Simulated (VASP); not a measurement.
## Mn: single point with HSE06

The system is Mn.

```
CELL_PARAMETERS angstrom
0.00000 1.70203 1.70203
1.70203 0.00000 1.70203
1.70203 1.70203 0.00000
ATOMIC_POSITIONS crystal
Mn 0.00000 0.00000 0.00000
```

This isn't the form of Mn at room conditions, which is a 58-atom cubic cell.

```json
{"Program": "VASP 6.6.1", "Task": "single point", "Functional": "HSE06", "Potentials or basis": "VASP PAW PBE potentials, release 64 (Mn_sv)", "Cutoff": "510 eV", "k mesh": "6 × 6 × 6", "Occupations": "fermi-dirac, width 0.1 eV", "Spin": "no spin polarisation"}
```

```yaml
Pressure: 7.4 GPa
Band_gap_on_the_k_mesh: zero (an odd number of electrons rules out a gap without spin polarisation)
```

Levels at points of the mesh, in eV from the Fermi level:
```csv
k point,band 3,band 4,band 5,band 6,band 7,band 8,band 9,band 10,band 11,band 12
"(0.00, 0.00, 0.00)",-51.72,-51.72,-10.29,-2.57,-2.57,-2.57,1.17,1.17,22.90,29.48
"(0.50, 0.00, 0.00)",-51.87,-51.87,-6.56,-2.23,-2.23,0.01,2.21,2.21,10.78,21.62
"(0.50, 0.50, 0.00)",-52.12,-52.12,-6.43,-6.06,2.12,2.12,2.75,3.82,14.56,17.68
```

It took 15 min on 1 thread of AMD EPYC 7R43 64-Core Processor (Zen 3) (shared host), peak memory 0.18 GiB.

Caveat: the k points lie up to 0.53 Å⁻¹ apart, too coarse for converged energies and pressures of a metal; the PAW data sets were made with another functional, which shifts forces and pressure a little; the run has no spin polarisation. Spin polarisation is off, so any magnetic state and its effect on volume and gap are missing.
